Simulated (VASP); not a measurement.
# Si4IrPd (R-3m) in VASP: further runs

Si4IrPd is run at these levels: PBE; tasks: single point.

Program: VASP 6.6.1. These are calculated values, not measurements. Logs are shortened: lines on timing, memory, paths and dates and some standing lists are left out, and cuts for length are marked.

**1. The cell of the first run**

It takes space group R-3m (No. 166, trigonal). Conventional cell: a = 4.070 Å, b = 4.070 Å, c = 19.937 Å, α = 90.00°, β = 90.00°, γ = 120.00°. Within 3.3 Å of Si (site symmetry 3m) lie 3 Ir at 2.48 Å and 1 Pd at 2.53 Å and 6 Si at 2.83 to 2.88 Å. Si (site symmetry 3m) has 1 Ir at 2.46 Å and 3 Pd at 2.50 Å and 6 Si at 2.88 to 2.92 Å within 3.2 Å. Pd (site symmetry -3m) has 8 Si at 2.50 to 2.53 Å within 3.3 Å. Ir (site symmetry -3m) has 8 Si at 2.46 to 2.48 Å within 3.2 Å.

The cell was generated, and may not be a known phase.

**2. Single point, PBE**

INCAR reads:

```
SYSTEM = Si4IrPd
PREC     = Accurate       ! precision mode
ENCUT    = 500            ! plane-wave cutoff, eV
EDIFF    = 1E-6           ! SCF threshold, eV
ISMEAR   = 0              ! smearing method
SIGMA    = 0.2            ! smearing width, eV
LREAL    = .False.        ! projectors in reciprocal space
LASPH    = .True.         ! aspherical terms in the spheres
NELM     = 120            ! most SCF steps
ALGO     = Normal         ! electronic algorithm
ISIF     = 2              ! what is computed and relaxed
LWAVE    = .False.        ! write WAVECAR
LCHARG   = .False.        ! write CHGCAR
GGA      = PE             ! functional
NBANDS   = 26             ! bands
GGA_COMPAT= .False.
```

KPOINTS reads:

```
Automatic mesh
0
Gamma
  5 5 5
  0 0 0
```

POSCAR reads:

```
Si4IrPd
1.0
    2.0348010333      1.1747929261      6.6455827916
   -2.0348010333      1.1747929261      6.6455827916
    0.0000000000     -2.3495858468      6.6455827925
Si Pd Ir
4 1 1
Direct
    0.6271156762      0.6271156762      0.6271156762
    0.1233523593      0.1233523593      0.1233523593
    0.8766476407      0.8766476407      0.8766476407
    0.3728843238      0.3728843238      0.3728843238
    0.5000000000      0.5000000000      0.5000000000
    0.0000000000      0.0000000000      0.0000000000
```

Potentials or basis: VASP PAW PBE potentials, release 64 (Si, Pd, Ir).

The run is started by

```bash
> cat potpaw_PBE.64/Si/POTCAR potpaw_PBE.64/Pd/POTCAR potpaw_PBE.64/Ir/POTCAR > POTCAR
> mpirun -np 1 vasp_std > vasp.out
```

OUTCAR:

```text
SYSTEM = Si4IrPd
   PREC = Accurate
   ENCUT = 500
   EDIFF = 1E-6
   ISMEAR = 0
   LREAL = .False.
   LASPH = .True.
   NELM = 120
   ISIF = 2
   GGA = PE

 ion  position               nearest neighbor table
   1  0.627  0.627  0.627-   6 2.48   6 2.48   6 2.48   5 2.53   4 2.83   4 2.83   4 2.83   3 2.88
                             3 2.88   3 2.88
   2  0.123  0.123  0.123-   6 2.46   5 2.50   5 2.50   5 2.50   4 2.88   4 2.88   4 2.88   3 2.92
                             3 2.92   3 2.92
   3  0.877  0.877  0.877-   6 2.46   5 2.50   5 2.50   5 2.50   1 2.88   1 2.88   1 2.88   2 2.92
                             2 2.92   2 2.92
   4  0.373  0.373  0.373-   6 2.48   6 2.48   6 2.48   5 2.53   1 2.83   1 2.83   1 2.83   2 2.88
                             2 2.88   2 2.88
   5  0.500  0.500  0.500-   2 2.50   3 2.50   2 2.50   2 2.50   3 2.50   3 2.50   4 2.53   1 2.53

   6  0.000  0.000  0.000-   2 2.46   3 2.46   1 2.48   4 2.48   1 2.48   1 2.48   4 2.48   4 2.48

  LATTYP: Found a trigonal (rhomboedric) cell.
 ALAT       =     7.0487108257
 COS(alpha) =     0.8333311239

  Lattice vectors:

 A1 = (   2.0348010333,   1.1747929261,   6.6455827916)
 A2 = (  -2.0348010333,   1.1747929261,   6.6455827916)
 A3 = (   0.0000000000,  -2.3495858468,   6.6455827925)

Analysis of symmetry for initial positions (statically):
=====================================================================
 Subroutine PRICEL returns:
 Original cell was already a primitive cell.

 Routine SETGRP: Setting up the symmetry group for a
 trigonal (rhombohedral) supercell.

 Subroutine GETGRP returns: Found 12 space group operations
 (whereof 12 operations were pure point group operations)
 out of a pool of 12 trial point group operations.

The static configuration has the point symmetry D_3d.

Analysis of symmetry for dynamics (positions and initial velocities):
=====================================================================
 Subroutine PRICEL returns:
 Original cell was already a primitive cell.

 Routine SETGRP: Setting up the symmetry group for a
 trigonal (rhombohedral) supercell.

 Subroutine GETGRP returns: Found 12 space group operations
 (whereof 12 operations were pure point group operations)
 out of a pool of 12 trial point group operations.

The dynamic configuration has the point symmetry D_3d.

 Subroutine INISYM returns: Found 12 space group operations
 (whereof 12 operations are pure point group operations),
 and found     1 'primitive' translations

----------------------------------------------------------------------------------------

                                     Primitive cell

  volume of cell :      95.3164

  direct lattice vectors                    reciprocal lattice vectors
     2.034801033  1.174792926  6.645582792     0.245724271  0.141868974  0.050158631
    -2.034801033  1.174792926  6.645582792    -0.245724271  0.141868974  0.050158631
     0.000000000 -2.349585847  6.645582792     0.000000000 -0.283737948  0.050158631

  length of vectors
     7.048710826  7.048710826  7.048710826     0.288137313  0.288137313  0.288137313

  position of ions in fractional coordinates (direct lattice)
     0.627115676  0.627115676  0.627115676
     0.123352359  0.123352359  0.123352359
     0.876647641  0.876647641  0.876647641
     0.372884324  0.372884324  0.372884324
     0.500000000  0.500000000  0.500000000
     0.000000000  0.000000000  0.000000000

  ion indices of the primitive-cell ions
   primitive index   ion index
                 1           1
                 2           2
                 3           3
                 4           4
                 5           5
                 6           6

----------------------------------------------------------------------------------------

 KPOINTS: Automatic mesh

Automatic generation of k-mesh.
 Grid dimensions read from file:
 generate k-points for:    5    5    5

 Generating k-lattice:

  Cartesian coordinates                     Fractional coordinates (reciprocal lattice)
     0.049144854  0.028373795  0.010031726     0.200000000 -0.000000000  0.000000000
    -0.049144854  0.028373795  0.010031726    -0.000000000  0.200000000  0.000000000
     0.000000000 -0.056747590  0.010031726     0.000000000  0.000000000  0.200000000

  Length of vectors
     0.057627463  0.057627463  0.057627463

  Shift w.r.t. Gamma in fractional coordinates (k-lattice)
     0.000000000  0.000000000  0.000000000

 Subroutine IBZKPT returns following result:
 ===========================================

 Found     19 irreducible k-points:

 Following reciprocal coordinates:
            Coordinates               Weight
  0.000000  0.000000  0.000000      1.000000
  0.200000 -0.000000  0.000000      6.000000
  0.400000 -0.000000  0.000000      6.000000
  0.200000  0.200000  0.000000      6.000000
  0.400000  0.200000  0.000000     12.000000
 -0.400000  0.200000 -0.000000     12.000000
[... 11 lines left out ...]
[... 78 lines left out ...]
      1      -3.5849      2.00000
      2      -1.0244      2.00000
      3       0.1664      2.00000
      4       2.9894      2.00000
      5       2.9894      2.00000
      6       3.0108      2.00000
[... 18 lines left out ...]
     25      13.0269      0.00000
     26      13.0269      0.00000

 k-point     2 :       0.2000   -0.0000    0.0000
  band No.  band energies     occupation
      1      -3.0786      2.00000
      2      -0.6480      2.00000
      3       0.3687      2.00000
      4       2.2290      2.00000
      5       3.1276      2.00000
      6       3.1792      2.00000
[... 18 lines left out ...]
     25      13.3842      0.00000
     26      13.4585      0.00000

 k-point     3 :       0.4000   -0.0000    0.0000
  band No.  band energies     occupation
      1      -1.6690      2.00000
      2      -0.0207      2.00000
      3       0.3580      2.00000
      4       1.1119      2.00000
      5       2.6265      2.00000
      6       3.4059      2.00000
[... 18 lines left out ...]
     25      14.1701      0.00000
     26      14.1967      0.00000

 k-point     4 :       0.2000    0.2000    0.0000
  band No.  band energies     occupation
      1      -3.0399      2.00000
      2      -0.8350      2.00000
      3       0.5326      2.00000
      4       2.1303      2.00000
      5       3.1966      2.00000
      6       3.2041      2.00000
[... 18 lines left out ...]
     25      13.5744      0.00000
     26      14.1203      0.00000

 k-point     5 :       0.4000    0.2000    0.0000
  band No.  band energies     occupation
      1      -2.0447      2.00000
      2      -0.3152      2.00000
      3       0.6888      2.00000
      4       1.3110      2.00000
      5       2.9161      2.00000
      6       3.2864      2.00000
[... 18 lines left out ...]
     25      14.2676      0.00000
     26      14.5109      0.00000

 k-point     6 :      -0.4000    0.2000   -0.0000
  band No.  band energies     occupation
      1      -0.6291      2.00000
      2      -0.2933      2.00000
      3       0.5660      2.00000
      4       0.6984      2.00000
      5       2.9218      2.00000
      6       3.0011      2.00000
[... 282 lines left out ...]
 k-point    16 :      -0.2000    0.4000    0.2000
  band No.  band energies     occupation
      1      -0.6911      2.00000
      2       0.0023      2.00000
      3       0.3631      2.00000
      4       0.6619      2.00000
      5       2.3284      2.00000
      6       3.1359      2.00000
[... 18 lines left out ...]
     25      14.7578      0.00000
     26      15.3432      0.00000

 k-point    17 :      -0.4000   -0.4000    0.2000
  band No.  band energies     occupation
      1      -1.2958      2.00000
      2      -0.7058      2.00000
      3       0.4406      2.00000
      4       1.0358      2.00000
      5       2.5739      2.00000
      6       3.3857      2.00000
[... 18 lines left out ...]
     25      15.7023      0.00000
     26      15.9904      0.00000

 k-point    18 :       0.4000    0.4000    0.4000
  band No.  band energies     occupation
      1      -3.1204      2.00000
      2      -2.2513      2.00000
      3       1.4069      2.00000
      4       2.1485      2.00000
      5       3.1597      2.00000
      6       3.1597      2.00000
[... 18 lines left out ...]
     25      13.3808      0.00000
     26      13.3808      0.00000

 k-point    19 :      -0.4000    0.4000    0.4000
  band No.  band energies     occupation
      1      -2.5261      2.00000
      2      -1.9500      2.00000
      3       1.3855      2.00000
      4       1.6412      2.00000
      5       3.2004      2.00000
      6       3.3901      2.00000
[... 18 lines left out ...]
     25      14.0182      0.00000
     26      14.0309      0.00000

------------------------ aborting loop because EDIFF is reached ----------------------------------------

  FORCE on cell =-STRESS in cart. coord.  units (eV):
  Direction    XX          YY          ZZ          XY          YZ          ZX
  --------------------------------------------------------------------------------------
  -------------------------------------------------------------------------------------
  Total        0.0432217      0.0432217      0.0515251      0.0000000      0.0000000      0.0000000
  in kB        0.7265147      0.7265147      0.8660883      0.0000000      0.0000000      0.0000000
  external PRESSURE =       0.7730392 kB  Pullay stress =       0.0000000 kB

 VOLUME and BASIS-vectors are now :
 -----------------------------------------------------------------------------
  energy-cutoff  :      500.00
  volume of cell :       95.32
      direct lattice vectors                 reciprocal lattice vectors
     2.034801033  1.174792926  6.645582792     0.245724271  0.141868974  0.050158631
    -2.034801033  1.174792926  6.645582792    -0.245724271  0.141868974  0.050158631
     0.000000000 -2.349585847  6.645582792     0.000000000 -0.283737948  0.050158631

 POSITION                                       TOTAL-FORCE (eV/Angst)
 -----------------------------------------------------------------------------------
      0.00000      0.00000     12.50265         0.000000      0.000000      0.002151
      0.00000      0.00000      2.45924         0.000000      0.000000      0.001084
      0.00000      0.00000     17.47750         0.000000     -0.000000     -0.001084
      0.00000      0.00000      7.43410         0.000000     -0.000000     -0.002151
      0.00000      0.00000      9.96837        -0.000000     -0.000000     -0.000000
      0.00000      0.00000      0.00000         0.000000      0.000000      0.000000
 -----------------------------------------------------------------------------------
    total drift:                                0.000000     -0.000000      0.000000

  FREE ENERGIE OF THE ION-ELECTRON SYSTEM (eV)
  ---------------------------------------------------
  free  energy   TOTEN  =       -38.0354697502 eV

  energy  without entropy=      -37.9969124491  energy(sigma->0) =      -38.01619110
```

Run time: 2.2 min. Hardware: 1 thread of Intel Xeon (Emerald Rapids), shared host; peak memory 0.39 GiB.

Results:

| Property | Result |
| --- | --- |
| Free energy | -38.0355 eV |
| Pressure | 0.1 GPa |
| Band gap on the k mesh | zero (an odd number of electrons rules out a gap without spin polarisation) |

Forces in eV/Å, atoms in the order of the input:
```
Si   0.000  0.000  0.002
Si   0.000  0.000  0.001
Si   0.000  0.000 -0.001
Si   0.000  0.000 -0.002
Pd   0.000  0.000  0.000
Ir   0.000  0.000  0.000
```

Caveat: the k points lie up to 0.36 Å⁻¹ apart, too coarse for converged energies and pressures of a metal; spin-orbit coupling is left out, which moves the levels of the heavy elements; an odd number of electrons without spin polarisation forces a metal; a magnetic or distorted state may lie lower.

**3. Single point, PBE**

INCAR reads:

```
ALGO = Normal
EDIFF = 1E-6
ENCUT = 500
GGA = PE
GGA_COMPAT = False
ISIF = 2
ISMEAR = 0
LASPH = True
LCHARG = False
LREAL = False
LWAVE = False
NBANDS = 26
NELM = 120
PREC = Accurate
SIGMA = 0.1
```

KPOINTS reads:

```
k-points
0
Gamma
  6 6 6
```

POSCAR, as its differences from that of step 2:

```diff
@@ -2,5 +2,5 @@
 1.0
-    2.0348010333      1.1747929261      6.6455827916
-   -2.0348010333      1.1747929261      6.6455827916
-    0.0000000000     -2.3495858468      6.6455827925
+    2.0348010333      1.1747929243      6.6455827919
+   -2.0348010333      1.1747929243      6.6455827919
+    0.0000000000     -2.3495858486      6.6455827919
 Si Pd Ir
```

Potentials or basis: VASP PAW PBE potentials, release 64 (Si, Pd, Ir).

The run is started by

```bash
> cat potpaw_PBE.64/Si/POTCAR potpaw_PBE.64/Pd/POTCAR potpaw_PBE.64/Ir/POTCAR > POTCAR
> mpirun -np 1 vasp_std > vasp.out
```

Wall time 2.9 min (1 thread of Intel Xeon 8481C, shared host); peak memory 0.42 GiB.

Results (log left out):

| Item | Value |
| --- | --- |
| Free energy | -38.0422 eV |
| Pressure | 0.0 GPa |
| Largest force | 0.068 eV/Å |
| Band gap on the k mesh | zero (an odd number of electrons rules out a gap without spin polarisation) |

Forces on the atoms (eV/Å):
```
Si   0.000  0.000 -0.052
Si   0.000  0.000 -0.068
Si   0.000  0.000  0.068
Si   0.000  0.000  0.052
Pd   0.000  0.000  0.000
Ir   0.000  0.000  0.000
```

Stress tensor (GPa, compression positive):
```
 0.06  0.00  0.00
 0.00  0.06  0.00
 0.00  0.00 -0.18
```

Levels at points of the mesh, in eV from the Fermi level:
| k point | band 14 | band 15 | band 16 | band 17 | band 18 | band 19 | band 20 | band 21 | band 22 | band 23 |
| --- | --- | --- | --- | --- | --- | --- | --- | --- | --- | --- |
| (0.00, 0.00, 0.00) | -1.96 | -0.79 | -0.79 | 1.08 | 2.54 | 3.01 | 3.01 | 3.32 | 3.32 | 3.38 |
| (0.50, 0.00, 0.00) | -2.95 | -2.37 | -2.16 | -1.38 | -1.17 | 0.66 | 2.19 | 4.11 | 4.28 | 4.94 |
| (0.50, 0.50, 0.00) | -3.54 | -2.98 | -2.73 | -0.83 | -0.79 | 0.92 | 1.12 | 2.90 | 3.44 | 3.71 |
| (0.50, 0.50, 0.50) | -1.44 | 0.10 | 0.28 | 0.59 | 0.59 | 1.21 | 1.21 | 2.85 | 3.14 | 3.14 |

Caveat: spin-orbit coupling is left out, which moves the levels of the heavy elements; an odd number of electrons without spin polarisation forces a metal; a magnetic or distorted state may lie lower.

**4. Single point, PBE**

INCAR reads:

```
SYSTEM = Si4IrPd
PREC = Accurate ; ENCUT = 500
EDIFF = 1E-6 ; ISMEAR = 0
SIGMA = 0.2 ; LREAL = .FALSE.
LASPH = .TRUE. ; NELM = 120
ALGO = Normal ; ISIF = 2
LWAVE = .FALSE. ; LCHARG = .FALSE.
GGA = PE ; NBANDS = 47
GGA_COMPAT = .FALSE.
```

KPOINTS reads:

```
Automatic mesh
0
G
  6 6 4
  0 0 0
```

POSCAR reads:

```
Si4IrPd
1.0
   -2.0373191854      3.5287403404      0.0000000000
    0.0000000000     -2.3524935603      6.6270653891
    6.1119575563      3.5287403404      0.0000000000
Si Pd Ir
8 2 2
Direct
    0.9410364774      0.8820729548      0.3136788258
    0.4410364774      0.8820729548      0.8136788258
    0.1853444772      0.3706889543      0.0617814924
    0.6853444772      0.3706889543      0.5617814924
    0.3146555228      0.6293110457      0.4382185076
    0.8146555228      0.6293110457      0.9382185076
    0.5589635226      0.1179270452      0.1863211742
    0.0589635226      0.1179270452      0.6863211742
    0.7500000000      0.5000000000      0.2500000000
    0.2500000000      0.5000000000      0.7500000000
    0.0000000000      0.0000000000      0.0000000000
    0.5000000000      0.0000000000      0.5000000000
```

The run is started by

```bash
> cat potpaw_PBE.64/Si/POTCAR potpaw_PBE.64/Pd/POTCAR potpaw_PBE.64/Ir/POTCAR > POTCAR
> mpirun -np 1 vasp_std > vasp.out
```

Run time: 5.4 min. Hardware: 1 thread of Oxide Virtual Turin-like, shared host; peak memory 0.47 GiB.

It converged, with:

| Property | Result |
| --- | --- |
| Free energy | -76.1188 eV |
| Pressure | 0.0 GPa |
| Largest force | 0.032 eV/Å |
| Band gap on the k mesh | zero (bands 35 and 36 overlap by 1.77 eV) |

Forces in eV/Å, atoms in the order of the input:
```
Si   0.014  0.008 -0.018
Si   0.014  0.008 -0.018
Si   0.015  0.009 -0.027
Si   0.015  0.009 -0.027
Si  -0.015 -0.009  0.027
Si  -0.015 -0.009  0.027
Si  -0.014 -0.008  0.018
Si  -0.014 -0.008  0.018
Pd   0.000  0.000  0.000
Pd   0.000  0.000  0.000
Ir   0.000  0.000  0.000
Ir   0.000  0.000  0.000
```

Stress tensor (GPa, compression positive):
```
-0.05 -0.07  0.23
-0.07  0.04  0.13
 0.23  0.13  0.13
```

Levels at points of the mesh, in eV from the Fermi level:
| k point | band 31 | band 32 | band 33 | band 34 | band 35 | band 36 | band 37 | band 38 | band 39 | band 40 |
| --- | --- | --- | --- | --- | --- | --- | --- | --- | --- | --- |
| (0.00, 0.00, 0.00) | -1.46 | -1.23 | -0.86 | -0.86 | 0.59 | 0.98 | 2.12 | 2.48 | 2.93 | 2.93 |
| (0.50, 0.00, 0.00) | -2.10 | -2.10 | -1.67 | -1.67 | -0.58 | -0.58 | 1.68 | 1.68 | 1.99 | 1.99 |
| (0.00, 0.50, 0.00) | -0.93 | -0.82 | 0.02 | 0.21 | 0.52 | 0.52 | 0.85 | 1.07 | 1.13 | 1.13 |
| (0.00, 0.00, 0.50) | -1.13 | -1.13 | -0.24 | -0.24 | 0.10 | 0.10 | 0.99 | 0.99 | 1.64 | 1.64 |
| (0.50, 0.00, 0.50) | -2.42 | -2.24 | -1.46 | -1.23 | -0.93 | -0.82 | 0.59 | 0.85 | 1.07 | 2.12 |
| (0.00, 0.50, 0.50) | -1.42 | -1.42 | -0.82 | -0.82 | 0.67 | 0.67 | 0.69 | 0.69 | 1.13 | 1.13 |

Caveat: spin-orbit coupling is left out, which moves the levels of the heavy elements.

**5. Summary**

| cell | k mesh | smearing | gap on the mesh (eV) | pressure (GPa) | largest force (eV/Å) |
| --- | --- | --- | --- | --- | --- |
| a = 7.049 Å, angles 33.6°, 6 atoms, atomic positions A | 5 × 5 × 5 | gaussian 0.2 eV | none | 0.1 | - |
| a = 7.049 Å, angles 33.6°, 6 atoms, atomic positions A | 6 × 6 × 6 | gaussian 0.1 eV | none | 0.0 | 0.07 |
| a = 4.075, b = 7.032, c = 7.057 Å, angles 99.6, 90.0, 106.8°, 12 atoms, atomic positions B | 6 × 6 × 4 | gaussian 0.2 eV | none | 0.0 | 0.03 |

Alike in all rows: task single point; level PBE; potentials or basis VASP PAW PBE potentials, release 64 (Si, Pd, Ir); no spin polarisation; cutoff (eV) 500.

Caveats: some runs use coarse meshes; spin-orbit coupling is left out, which moves the levels of the heavy elements; an odd number of electrons without spin polarisation forces a metal (at least some runs); a magnetic or distorted state may lie lower (at least some runs).

Absolute energies hang on the potentials; compare differences alone.
